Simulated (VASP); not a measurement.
The system is Ta2Si2O.

```
CELL_PARAMETERS angstrom
2.28192 1.31747 4.93004
-2.28192 1.31747 4.93004
0.00000 -2.63494 4.93004
ATOMIC_POSITIONS crystal
Ta 0.69550 0.69550 0.69550
Ta 0.30450 0.30450 0.30450
Si 0.17035 0.17035 0.17035
Si 0.82965 0.82965 0.82965
O 0.00000 0.00000 0.00000
```

The cell was generated, and may not be a known phase.

* Program: VASP 6.6.1
* Task: relaxation of cell and atoms
* Functional: PBE
* Potentials or basis: VASP PAW PBE potentials, release 64 (Ta_pv, Si, O)
* Cutoff: 600 eV
* k mesh: 6 × 6 × 6
* Occupations: gaussian, width 0.1 eV
* Spin: no spin polarisation

At the start: pressure 18.7 GPa; volume 17.79 Å³/atom.

Problem. Where does the relaxation end?

Solution. Over 65 steps the energy falls by 2137.7 meV/atom and the volume is 14.31 Å³/atom (-19.5 %); space group R-3m (No. 166, to 0.1 Å) before and after.

The path:
```
step  energy change (eV)  largest force (eV/Å)  pressure (GPa)  volume (Å³)
   1              0.0000               12.9584           18.65        88.93
   3             -1.8682                0.3112           -7.50       110.42
   5             -3.6496                0.7076          -10.20        99.41
   7             -4.6009                1.8498           -5.55        91.67
   9             -4.6357                1.2832           -6.93        92.47
  11             -4.9877                1.5995            0.56        84.23
  13             -5.2931                1.5658            5.54        79.68
  15             -6.1015                0.4728            7.99        78.40
  17             -6.1839                0.7414            4.39        81.31
  19             -6.2386                0.3217            0.01        83.38
  21             -6.2453                0.0919            0.05        83.47
  23             -6.2564                0.0941           -0.36        83.67
  25             -6.3293                0.0653           -1.66        84.45
  27             -6.3815                1.6539           -1.23        85.91
  29             -6.4140                1.2841           -2.38        85.81
  31             -6.4197                1.2482           -2.60        85.77
  33             -6.4219                1.2554           -2.61        85.81
  35             -6.4295                1.2957           -2.59        85.96
  37             -6.4152                1.7832           -1.77        86.45
  39             -6.4402                1.4959           -2.33        86.17
  41             -6.5155                1.6516           -2.21        85.96
  43             -6.8179                2.3756           -1.29        84.91
  45             -6.6234                7.0136           15.05        78.21
  47             -7.3039                4.4511            3.25        82.10
  49             -8.1825                4.7557           -2.31        81.43
  51             -8.4388                4.3033           -4.79        80.74
  53             -9.6677                1.5940          -12.13        77.29
  55             -9.8249                0.4192          -12.85        75.59
  57            -10.2965                0.3365            3.56        68.98
  59            -10.6718                0.3218            0.94        70.93
  61            -10.6723                0.3025            0.91        70.98
  63            -10.6812                0.2333           -1.42        71.90
  65            -10.6884                0.0031           -0.19        71.56
```

Final structure:
```
Ta Si O
1.0
     1.71423    0.98971    7.02961
    -1.71423    0.98971    7.02961
     0.00000   -1.97943    7.02961
Ta Si O
2 2 1
Direct
  0.72913 0.72913 0.72913
  0.27087 0.27087 0.27087
  0.13733 0.13733 0.13733
  0.86267 0.86267 0.86267
  0.00000 0.00000 0.00000
```

Caveat: the volume moved by over 15 % at a fixed basis, so the end points are rough.

Time and hardware: the PBE cell relaxation behind this (5 atoms in its input) needed 46 min (wall time) on one MPI rank of Intel Xeon 6975P-C (Granite Rapids). Launch command: `mpirun -np 1 vasp_std > vasp.out`. The host was shared with other jobs.
